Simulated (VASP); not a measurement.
Be2CoO3: single point with PBE

The system is Be2CoO3.

```
CELL_PARAMETERS angstrom
3.56852 0.00000 0.00000
-1.78426 3.09043 0.00000
0.00000 0.00000 6.86519
ATOMIC_POSITIONS crystal
Be 0.00000 0.00000 0.70527
Be 0.00000 0.00000 0.29473
Co 0.00000 0.00000 0.00000
O 0.33333 0.66667 0.00000
O 0.66667 0.33333 0.00000
O 0.00000 0.00000 0.50000
```

The cell was generated, and may not be a known phase.

```yaml
Program: VASP 6.6.1
Task: single point
Functional: PBE
Potentials_or_basis: VASP PAW PBE potentials, release 64 (Be, Co, O)
Cutoff: 600 eV
k_mesh: 4 × 4 × 2
Occupations: gaussian, width 0.15 eV
Spin: collinear spin, ferromagnetic start
Starting_moments: "[0.0, 0.0, 3.0, 0.0, 0.0, 0.0] μB"
```

```
Pressure                                              : -0.6 GPa
Largest force                                         : 0.057 eV/Å
Net moment                                            : 0.56 μB per cell
Site moments                                          : Be -0.02; Co +0.53; O +0.03, +0.00 (each value once) μB
Valence electrons inside the program's atomic spheres : Be 1.17; Co 8.30; O 4.83, 5.18 (each value once)
```

Forces in eV/Å, atoms in the order of the input:
```
Be   0.000  0.000 -0.057
Be   0.000  0.000  0.057
Co   0.000  0.000  0.000
O    0.000  0.000  0.000
O    0.000  0.000  0.000
O    0.000  0.000  0.000
```

Stress tensor (GPa, compression positive):
```
-0.34  0.00  0.00
 0.00 -0.34  0.00
 0.00  0.00 -1.15
```

Levels at points of the mesh, in eV from the Fermi level:
Spin up:
| k point | band 14 | band 15 | band 16 | band 17 | band 18 | band 19 |
| --- | --- | --- | --- | --- | --- | --- |
| (0.00, 0.00, 0.00) | -2.11 | -1.65 | -0.08 | 0.17 | 0.17 | 0.75 |
| (0.50, 0.00, 0.00) | -1.73 | -1.72 | -0.79 | 0.46 | 1.52 | 2.37 |
| (0.00, 0.00, 0.50) | -2.12 | -1.65 | -0.02 | 0.17 | 0.17 | 0.63 |
| (0.50, 0.00, 0.50) | -1.77 | -1.72 | -0.79 | 0.31 | 1.16 | 1.52 |
Spin down:
| k point | band 12 | band 13 | band 14 | band 15 | band 16 | band 17 | band 18 | band 19 |
| --- | --- | --- | --- | --- | --- | --- | --- | --- |
| (0.00, 0.00, 0.00) | -2.06 | -1.83 | -1.83 | -1.60 | 0.21 | 0.71 | 0.84 | 0.84 |
| (0.50, 0.00, 0.00) | -3.21 | -1.96 | -1.68 | -0.95 | -0.48 | 0.38 | 1.89 | 2.38 |
| (0.00, 0.00, 0.50) | -2.08 | -1.78 | -1.78 | -1.60 | -0.03 | 0.84 | 0.84 | 0.93 |
| (0.50, 0.00, 0.50) | -3.21 | -1.89 | -1.71 | -0.95 | -0.48 | 0.23 | 1.15 | 1.89 |

Wall time 96 s on 1 thread of Intel(R) Xeon(R) Processor (Emerald Rapids), on a shared host, peak memory 0.26 GiB.

Caveat: the k points lie up to 0.51 Å⁻¹ apart; a cell with one magnetic atom can't hold antiferromagnetic order, which such compounds often take; semilocal functionals often make such compounds metallic where correlation or magnetic order opens a gap, which also shifts bond lengths. With open d or f shells a metallic result of PBE can be an artefact of self-interaction; +U or a hybrid may open a gap.
